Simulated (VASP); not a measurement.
# TiW2 (I4/mmm) in VASP: single point with r2SCAN

Aim: the single point of TiW2 with r2SCAN.

All numbers are computed with VASP 6.6.1; they aren't measurements. Logs are shortened: lines on timing, memory, paths and dates and some standing lists are left out, and cuts for length are marked.

## (1) The cell of the first run

The structure is tetragonal, space group I4/mmm (No. 139). Conventional cell: a = 3.174 Å, b = 3.174 Å, c = 9.599 Å, α = 90.00°, β = 90.00°, γ = 90.00°. Within 3.7 Å of Ti (site symmetry 4/mmm) lie 10 W at 2.79 to 3.14 Å and 4 Ti at 3.17 Å. W (site symmetry 4mm) has 9 W at 2.69 to 3.31 Å and 5 Ti at 2.79 to 3.14 Å within 3.6 Å.

## (2) Single point, r2SCAN

POSCAR reads:

```
TiW2
1.0
   -1.5871971000      1.5871971000      4.7993902000
    1.5871971000     -1.5871971000      4.7993902000
    1.5871971000      1.5871971000     -4.7993902000
Ti W
1 2
Direct
    0.5000000000      0.5000000000      0.0000000000
    0.8275780000      0.8275780000      0.0000000000
    0.1724220000      0.1724220000      0.0000000000
```

INCAR.step1 reads:

```
ALGO = Normal
EDIFF = 1E-5
ENCUT = 550
GGA = PE
GGA_COMPAT = False
ISMEAR = 0
KPAR = 4
LASPH = True
LCHARG = False
LREAL = False
LWAVE = True
NBANDS = 27
NELM = 120
PREC = Accurate
SIGMA = 0.1
```

INCAR.step2 reads:

```
ALGO = Normal
EDIFF = 1E-6
ENCUT = 550
GGA_COMPAT = False
ISIF = 2
ISMEAR = 0
ISTART = 1
KPAR = 4
LASPH = True
LCHARG = False
LMIXTAU = True
LREAL = False
LWAVE = False
METAGGA = R2SCAN
NBANDS = 27
NELM = 120
PREC = Accurate
SIGMA = 0.1
```

KPOINTS reads:

```
k-points
0
Gamma
  20 20 20
```

Potentials or basis: VASP PAW PBE potentials, release 64 (Ti_sv, W_sv).

Started as:

```
> cat potpaw_PBE.64/Ti_sv/POTCAR potpaw_PBE.64/W_sv/POTCAR > POTCAR
> cp INCAR.step1 INCAR
> mpirun -np 4 vasp_std > vasp.out
> cp INCAR.step2 INCAR
> mpirun -np 4 vasp_std > vasp.out
```

OUTCAR:

```text
EDIFF = 1E-6
   ENCUT = 550
   ISIF = 2
   ISMEAR = 0
   ISTART = 1
   LASPH = True
   LREAL = False
   METAGGA = R2SCAN
   NELM = 120
   PREC = Accurate

 ion  position               nearest neighbor table
   1  0.500  0.500  0.000-   3 2.79   3 2.79   3 2.79   2 2.79   2 2.79   2 2.79   3 2.79   2 2.79
                             2 3.14   3 3.14
   2  0.828  0.828  0.000-   3 2.69   3 2.69   3 2.69   3 2.69   1 2.79   1 2.79   1 2.79   1 2.79
                             1 3.14   3 3.31
   3  0.172  0.172  0.000-   2 2.69   2 2.69   2 2.69   2 2.69   1 2.79   1 2.79   1 2.79   1 2.79
                             1 3.14   2 3.31

  LATTYP: Found a body centered tetragonal cell.
 ALAT       =     3.1743942000
 C/A-ratio  =     3.0238148747

  Lattice vectors:

 A1 = (  -1.5871971000,   1.5871971000,   4.7993902000)
 A2 = (   1.5871971000,  -1.5871971000,   4.7993902000)
 A3 = (   1.5871971000,   1.5871971000,  -4.7993902000)

Analysis of symmetry for initial positions (statically):
=====================================================================
 Subroutine PRICEL returns:
 Original cell was already a primitive cell.

 Routine SETGRP: Setting up the symmetry group for a
 body centered tetragonal supercell.

 Subroutine GETGRP returns: Found 16 space group operations
 (whereof 16 operations were pure point group operations)
 out of a pool of 16 trial point group operations.

The static configuration has the point symmetry D_4h.

Analysis of symmetry for dynamics (positions and initial velocities):
=====================================================================
 Subroutine PRICEL returns:
 Original cell was already a primitive cell.

 Routine SETGRP: Setting up the symmetry group for a
 body centered tetragonal supercell.

 Subroutine GETGRP returns: Found 16 space group operations
 (whereof 16 operations were pure point group operations)
 out of a pool of 16 trial point group operations.

The dynamic configuration has the point symmetry D_4h.

 Subroutine INISYM returns: Found 16 space group operations
 (whereof 16 operations are pure point group operations),
 and found     1 'primitive' translations

----------------------------------------------------------------------------------------

                                     Primitive cell

  volume of cell :      48.3624
[... 88 lines left out ...]
   LASPH  =      T    aspherical Exc in radial PAW
   ENCUT  =  550.0 eV  40.42 Ry    6.36 a.u.  10.13 10.13 10.13*2*pi/ulx,y,z
   NELM   =    120;   NELMIN=  2; NELMDL=  0     # of ELM steps
   EDIFF  = 0.1E-05   stopping-criterion for ELM
   LREAL  =      F    real-space projection
   EDIFFG = 0.1E-04   stopping-criterion for IOM
   NSW    =      0    number of steps for IOM
   IBRION =     -1    ionic relax: 0-MD 1-quasi-New 2-CG
   NFREE  =      0    steps in history (QN), initial steepest desc. (CG)
   ISIF   =      2    stress and relaxation
   ISYM   =      2    0-nonsym 1-usesym 2-fastsym
   POTIM  = 0.5000    time-step for ionic-motion
   TEBEG  =    0.0;   TEEND  =   0.0 temperature during run
   PSTRESS=    0.0 pullay stress
   NELECT =      40.0000    total number of electrons
   NUPDOWN=      -1.0000    fix difference up-down
   EMIN   =  10.00;   EMAX   =-10.00  energy-range for DOS
   EFERMI =   0.00;   METHOD = LEGACY
   ISMEAR =     0;   SIGMA  =   0.10  broadening in eV -4-tet -1-fermi 0-gaus
   EFERMI_NEDOS =   21; number of points for ismear=-14 and -15
   IALGO  =     38    algorithm
   IMIX   =      4    mixing-type and parameters
     AMIX     =   0.40;   BMIX     =  1.00
     AMIX_MAG =   1.60;   BMIX_MAG =  1.00
  volume/ion in A,a.u.               =      16.12       108.79
  Fermi-wavevector in a.u.,A,eV,Ry     =   1.536711  2.903963 32.129901  2.361481
  Thomas-Fermi vector in A             =   2.643322
   LORBIT       =      0    0 simple, 1 ext, 2 COOP (PROOUT), +10 PAW based schemes
   METAGGA = R2SCAN    functional components
   LHFCALC =     F    Hartree Fock is set to
   AEXX    =    0.0000 exact exchange contribution
   IVDW    =     0    specifies the selected vdW correction
   LEPSILON=     F    determine dielectric tensor
   LRPA    =     F    only Hartree local field effects (RPA)
 non-spin polarized calculation
 Gauss-broadening in eV      SIGMA  =   0.10
  energy-cutoff  :      550.00
  volume of cell :       48.36
 maximum number of plane-waves:      1436
 NGX is ok and might be reduce to    42

 number of electron      40.0000000 magnetization

 Free energy of the ion-electron system (eV)
  ---------------------------------------------------
  ext. energy  EPLUGINS =         0.00000000
  ---------------------------------------------------
  free energy    TOTEN  =      -115.76091388 eV

  energy without entropy =     -115.74615095  energy(sigma->0) =     -115.75353241

 E-fermi :   9.6795     XC(G=0): -14.1674

 val. band max:        9.6794844601   @ k =   0.3500   0.2000   0.1500
 cond. band min:       9.6802987169   @ k =  -0.1000  -0.2500   0.1000
 fundamental gap:      0.0008142568
 Fermi energy:         9.6795419700

 k-point     1 :       0.0000    0.0000    0.0000
  band No.  band energies     occupation
      1     -65.4529      2.00000
      2     -65.2871      2.00000
      3     -48.8296      2.00000
      4     -29.2596      2.00000
      5     -29.1501      2.00000
      6     -29.1501      2.00000
[... 709 lines left out ...]
     26      13.8021      0.00000
     27      14.7588      0.00000

 [... further k-points ...]

------------------------ aborting loop because EDIFF is reached ----------------------------------------

  FORCE on cell =-STRESS in cart. coord.  units (eV):
  Direction    XX          YY          ZZ          XY          YZ          ZX
  --------------------------------------------------------------------------------------
  -------------------------------------------------------------------------------------
  Total       -0.6306381     -0.6306381     -0.6995900      0.0000000      0.0000000     -0.0000000
  in kB      -20.8921439    -20.8921439    -23.1764222      0.0000000      0.0000000     -0.0000000
  external PRESSURE =     -21.6535700 kB  Pullay stress =       0.0000000 kB

 VOLUME and BASIS-vectors are now :
 -----------------------------------------------------------------------------
  energy-cutoff  :      550.00
  volume of cell :       48.36
      direct lattice vectors                 reciprocal lattice vectors
    -1.587197100  1.587197100  4.799390200     0.000000000  0.315020737  0.104179902
     1.587197100 -1.587197100  4.799390200     0.315020737  0.000000000  0.104179902
     1.587197100  1.587197100 -4.799390200     0.315020737  0.315020737  0.000000000

 POSITION                                       TOTAL-FORCE (eV/Angst)
 -----------------------------------------------------------------------------------
      0.00000      0.00000      4.79939         0.000000      0.000000     -0.000000
      0.00000      0.00000      7.94374         0.000000      0.000000     -0.224935
      0.00000      0.00000      1.65504        -0.000000     -0.000000      0.224935
 -----------------------------------------------------------------------------------
    total drift:                               -0.000000     -0.000000      0.000000

  FREE ENERGIE OF THE ION-ELECTRON SYSTEM (eV)
  ---------------------------------------------------
  free  energy   TOTEN  =      -115.7609138837 eV

  energy  without entropy=     -115.7461509451  energy(sigma->0) =     -115.75353241
```

Wall time 47 min (4 MPI ranks of Oxide Virtual Turin-like, shared host); peak memory 0.9 GiB.

Results:

```yaml
Free_energy: -115.7609 eV
Pressure: -2.2 GPa
Largest_force: 0.225 eV/Å
Band_gap_on_the_k_mesh: zero (bands 20 and 21 overlap by 1.36 eV)
```

Forces on the atoms (eV/Å):
```
Ti   0.000  0.000  0.000
W    0.000  0.000 -0.225
W    0.000  0.000  0.225
```

Stress tensor (GPa, compression positive):
```
-2.09  0.00  0.00
 0.00 -2.09  0.00
 0.00  0.00 -2.32
```

Caveat: the PAW data sets were made with another functional, which shifts forces and pressure a little; spin-orbit coupling is left out, which moves the levels of the heavy elements.
